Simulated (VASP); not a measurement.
Set up this calculation in VASP 6.6.1, as the native input.

```
Task                   : single point
Functional             : LDA
Potentials or basis    : VASP PAW LDA potentials, release 64 (Cs_sv, Br)
Cutoff                 : 500 eV
k mesh                 : 6 × 6 × 6
Occupations            : gaussian, width 0.1 eV
Spin                   : no spin polarisation
Dipole correction      : no
Further INCAR settings : ALGO = Normal; EDIFF = 1e-06; NBANDS = 15
```

The structure of CsBr lies in POSCAR:

```
CsBr
1.0
    4.3256222200      0.0000000000      0.0000000000
    0.0000000000      4.3256222200      0.0000000000
    0.0000000000      0.0000000000      4.3256222200
Cs Br
1 1
Direct
    0.0000000000      0.0000000000      0.0000000000
    0.5000000000      0.5000000000      0.5000000000
```

These files were run (other wordings do the same):

INCAR

```
ALGO     = Normal         # electronic algorithm
EDIFF    = 1E-6           # SCF threshold, eV
ENCUT    = 500            # plane-wave cutoff, eV
GGA_COMPAT= False        
ISIF     = 2              # what is computed and relaxed
ISMEAR   = 0              # smearing method
LASPH    = True           # aspherical terms in the spheres
LCHARG   = False          # write CHGCAR
LREAL    = False          # projectors in reciprocal space
LWAVE    = False          # write WAVECAR
NBANDS   = 15             # bands
NELM     = 120            # most SCF steps
PREC     = Accurate       # precision mode
SIGMA    = 0.1            # smearing width, eV
```

KPOINTS

```
k-points
0
Gamma
  6 6 6
```

Potentials or basis: VASP PAW LDA potentials, release 64 (Cs_sv, Br).

Launch:

```console
$ cat potpaw_LDA.64/Cs_sv/POTCAR potpaw_LDA.64/Br/POTCAR > POTCAR
$ mpirun -np 1 vasp_std > vasp.out
```

It gave:

The pressure is -1.9 GPa and the band gap on the k mesh is 4.03 eV (least direct gap 4.04 eV).

Caveat: spin-orbit coupling is left out, which moves the levels of the heavy elements.

Wall time 7.5 s on 1 thread of Intel(R) Xeon(R) Platinum 8559C (Emerald Rapids) (shared host), peak memory 0.16 GiB.
